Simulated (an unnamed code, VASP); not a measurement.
# One calculation of Y, two programs

```
Y
1.0
     3.64740    0.00000    0.00000
    -1.82370    3.15874    0.00000
     0.00000    0.00000    5.73060
Y
2
Cartesian
  0.0000 2.1058 1.4326
  1.8237 1.0529 4.2980
```

Alike in both runs: task single point; functional PBE; k mesh 7 × 7 × 4; no spin polarisation.

|  | VASP | unnamed code |
| --- | --- | --- |
| version | VASP 6.6.1 | unnamed code |
| potentials or method | VASP PAW PBE potentials, release 64 (Y_sv), cutoff 500 eV | plane waves, PAW |
| occupations | gaussian, width 0.1 eV | gaussian |
| valence electrons in the cell | 22 | 22 |

|  | VASP | unnamed code | unnamed code less VASP |
| --- | --- | --- | --- |
| pressure (GPa) | -0.2 | -0.1 | +0.11 |
| traceless stress, the component that is largest in VASP (GPa) | -0.55 | -0.56 | -0.003 |
